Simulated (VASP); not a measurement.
Here is a VASP 6.6.1 calculation.

The input INCAR:

```
PREC     = Accurate       # precision mode
ENCUT    = 600            # plane-wave cutoff, eV
EDIFF    = 1E-8           # SCF threshold, eV
ISMEAR   = 0              # smearing method
SIGMA    = 0.01           # smearing width, eV
LREAL    = F              # projectors in reciprocal space
LASPH    = T              # aspherical terms in the spheres
NELM     = 120            # most SCF steps
ALGO     = Normal         # electronic algorithm
ISIF     = 3              # what is computed and relaxed
LWAVE    = F              # write WAVECAR
LCHARG   = F              # write CHGCAR
GGA      = PE             # functional
NBANDS   = 18             # bands
IBRION   = 6              # ionic algorithm
NFREE    = 2            
POTIM    = 0.015          # step
NSW      = 1              # ionic steps
GGA_COMPAT= F
```

The input KPOINTS:

```
regular mesh
0
Gamma
  6 6 6
```

The input POSCAR:

```
HfO2
1.0
    0.0000000000      2.5575000000      2.5575000000
    2.5575000000      0.0000000000      2.5575000000
    2.5575000000      2.5575000000      0.0000000000
Hf O
1 2
Direct
    0.0000000000      0.0000000000      0.0000000000
    0.7500000000      0.7500000000      0.7500000000
    0.2500000000      0.2500000000      0.2500000000
```

Potentials or basis: VASP PAW PBE potentials, release 64 (Hf_pv, O).

The run is started by

```bash
$ cat potpaw_PBE.64/Hf_pv/POTCAR potpaw_PBE.64/O/POTCAR > POTCAR
$ mpirun -np 1 vasp_std > vasp.out
```

(1) Estimate the elastic constants C11, C12, C44.

(2) Predict the Voigt bulk modulus.

(3) Estimate the highest phonon frequency at Γ, LO-TO splitting left out.

Answers

(1) 526, 74, 61 GPa.

(2) 225 GPa.

(3) 551 cm⁻¹.

On the elastic constants: the cell is under a tension of 6.2 GPa (a pressure of −6.2 GPa), the mean of the first three numbers on the first "in kB" line of OUTCAR. By the convention of its IBRION = 6 tables, VASP leaves the pressure out of the nine constants of the upper-left block (C11, C12, …, C33). The slopes of stress against strain, which give the moduli and decide stability, include it. So 6.2 GPa was taken from those nine, and the others, such as C44, are unchanged. That makes C11 526 GPa in place of 532, and the Voigt bulk modulus 225 GPa in place of 231.

Caveat: the cell is under stress, which shifts elastic constants.

Cost: the PBE elastic-constant run behind this (3 atoms in its input) needed 4.1 min on one MPI rank of Intel Xeon 6975P-C (Granite Rapids). The host was shared with other jobs.
